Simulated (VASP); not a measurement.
Input of a VASP 6.6.1 run:

Contents of POSCAR:

```
NiO2
1.0
    1.3868755767      0.8007129875      5.1074453104
   -1.3868755767      0.8007129875      5.1074453104
    0.0000000000     -1.6014259751      5.1074453104
Ni O
1 2
Direct
    0.0000000000      0.0000000000      0.0000000000
    0.6052842837      0.6052842837      0.6052842837
    0.3947157163      0.3947157163      0.3947157163
```

INCAR.step1

```
PREC = Accurate
ENCUT = 770
ISMEAR = 0
SIGMA = 0.02
LREAL = F
LASPH = T
NELM = 120
NBANDS = 22
GGA = PE
ALGO = Normal
EDIFF = 1E-5
LWAVE = T
LCHARG = F
GGA_COMPAT = F
```

The input INCAR.step2:

```
PREC = Accurate
ENCUT = 770
EDIFF = 1E-6
ISMEAR = 0
SIGMA = 0.02
LREAL = F
LASPH = T
NELM = 120
ALGO = Normal
ISIF = 2
LWAVE = F
LCHARG = F
METAGGA = R2SCAN
LMIXTAU = T
NBANDS = 22
ISTART = 1
GGA_COMPAT = F
```

File KPOINTS:

```
Automatic mesh
0
Gamma
  12 12 12
```

Potentials or basis: VASP PAW PBE potentials, release 64 (Ni_sv_GW, O).

Run with:

```sh
$ cat potpaw_PBE.64/Ni_sv_GW/POTCAR potpaw_PBE.64/O/POTCAR > POTCAR
$ cp INCAR.step1 INCAR
$ mpirun -np 1 vasp_std > vasp.out
$ cp INCAR.step2 INCAR
$ mpirun -np 1 vasp_std > vasp.out
```

(1) Predict the pressure.

(2) Predict the band gap on the k mesh.

(3) What does it give for the largest force?

Results:

(1) 0.6 GPa.

(2) 1.60 eV (least direct gap 1.82 eV).

(3) 0.060 eV/Å.

Caveat: the PAW data sets were made with another functional, which shifts forces and pressure a little; the run has no spin polarisation.

The r2SCAN single point behind this (3 atoms in its input) took 20 min on one MPI rank of Intel Xeon 6975P-C (Granite Rapids). The host was shared with other jobs, which can slow a run.
